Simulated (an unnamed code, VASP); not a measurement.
## One calculation of Hf8HN8, two programs

```
Hf N H
1.0
     0.00000    4.54786    4.54786
     4.54786    0.00000    4.54786
     4.54786    4.54786    0.00000
Hf N H
8 8 1
Direct
  0.00190 0.00097 0.00097
  0.00192 0.00099 0.49620
  0.00186 0.49626 0.00099
  0.99876 0.50041 0.50044
  0.49700 0.00104 0.00101
  0.50130 0.99779 0.50049
  0.50132 0.50043 0.99785
  0.50134 0.50044 0.50049
  0.25824 0.25732 0.25735
  0.25822 0.25734 0.72716
  0.25826 0.72708 0.25739
  0.24555 0.75145 0.75154
  0.72801 0.25729 0.25740
  0.75234 0.24476 0.75149
  0.75235 0.75149 0.24474
  0.75235 0.75148 0.75147
  0.12562 0.12481 0.12479
```

Alike in both runs: functional PBE; k mesh 4 × 4 × 4; occupations methfessel-paxton of order 1, width 0.1 eV; no spin polarisation.

The unnamed code relaxed the structure, and its values are those at the end. VASP's run is a single point on that final structure, the one shown.

```csv
,VASP,unnamed code
version,VASP 6.6.1,unnamed code
potentials or method,"VASP PAW PBE potentials, release 64 (Hf_pv, N, H)",plane-wave PAW DFT
plane-wave cutoff (eV),520,420
valence electrons in the cell,121,249
```

|  | VASP | unnamed code | unnamed code less VASP |
| --- | --- | --- | --- |
| rms of the force components (eV/Å) | 0.011 | 0.012 | +0.0010 |

With one functional, cell and mesh, what is left measures potentials, basis and numerics. VASP's potentials hold 121 valence electrons a cell and the unnamed code's 249, so a difference there can come from the potentials and not from the codes.

Spin-orbit coupling is off throughout.

Time and hardware:

- unnamed code: 26 s of wall time on 8 threads of an AMD EPYC 9R45 (Zen 5), started by `dft run input.yaml --threads 8 --pin off --max-ram 18841MiB --backend cpu --events-out ev --progress --plain --runs-dir out`.

Each time is that of a single run on a host shared with other jobs, which can slow it. The unnamed code's time covers its whole relaxation, of 4 steps. The unnamed code was a development build. These times show the scale of the cost.
